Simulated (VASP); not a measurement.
Write the native input for VASP 6.6.1 that does the following.

```yaml
Task: relaxation of cell and atoms
Functional: LDA
Potentials_or_basis: VASP PAW LDA potentials, release 64 (Na_pv, Ca_sv)
Cutoff: 500 eV
k_mesh: 3 × 3 × 3
Occupations: fermi-dirac, width 0.05 eV
Spin: no spin polarisation
Dipole_correction: no
Further_INCAR_settings: ALGO = Normal; EDIFF = 1e-07; IBRION = 2; EDIFFG = -0.03; NSW = 80; ISIF = 3
```

The structure of NaCa3 lies in POSCAR:

```
NaCa3
1.0
    5.9600000000      0.0000000000      0.0000000000
    0.0000000000      5.9600000000      0.0000000000
    0.0000000000      0.0000000000      5.9600000000
Na Ca
1 3
Direct
    0.0000000000      0.0000000000      0.0000000000
    0.5000000000      0.0000000000      0.0000000000
    0.0000000000      0.0000000000      0.5000000000
    0.0000000000      0.5000000000      0.0000000000
```

These files were run (other wordings do the same):

INCAR

```
ALGO     = Normal         # electronic algorithm
EDIFF    = 1E-7           # SCF threshold, eV
EDIFFG   = -0.03          # ionic threshold
ENCUT    = 500            # plane-wave cutoff, eV
GGA_COMPAT= False        
IBRION   = 2              # ionic algorithm
ISIF     = 3              # what is computed and relaxed
ISMEAR   = -1             # smearing method
LASPH    = True           # aspherical terms in the spheres
LCHARG   = False          # write CHGCAR
LREAL    = False          # projectors in reciprocal space
LWAVE    = False          # write WAVECAR
NELM     = 120            # most SCF steps
NELMIN   = 4            
NSW      = 80             # ionic steps
PREC     = Accurate       # precision mode
SIGMA    = 0.05           # smearing width, eV
```

KPOINTS

```
k-points
0
Gamma
  3 3 3
```

Potentials or basis: VASP PAW LDA potentials, release 64 (Na_pv, Ca_sv).

Command:

```console
$ cat potpaw_LDA.64/Na_pv/POTCAR potpaw_LDA.64/Ca_sv/POTCAR > POTCAR
$ mpirun -np 1 vasp_std > vasp.out
```

It gave:

```
Relaxed volume                        : 56.95 Å³/atom
Relaxed cell                          : a = 6.107 Å, b = 6.107 Å, c = 6.107 Å, α = 90.00°, β = 90.00°, γ = 90.00°
Space group after relaxing (to 0.1 Å) : Pm-3m (No. 221)
Energy gained by relaxing             : 8.3 meV/atom
Ionic steps                           : 3
Pressure after relaxing               : 0.0 GPa
Band gap on the k mesh                : zero (an odd number of electrons rules out a gap without spin polarisation)
```

Run time: 47 s on 1 thread of Intel Xeon 8481C, with other jobs on the host, peak memory 0.26 GiB.
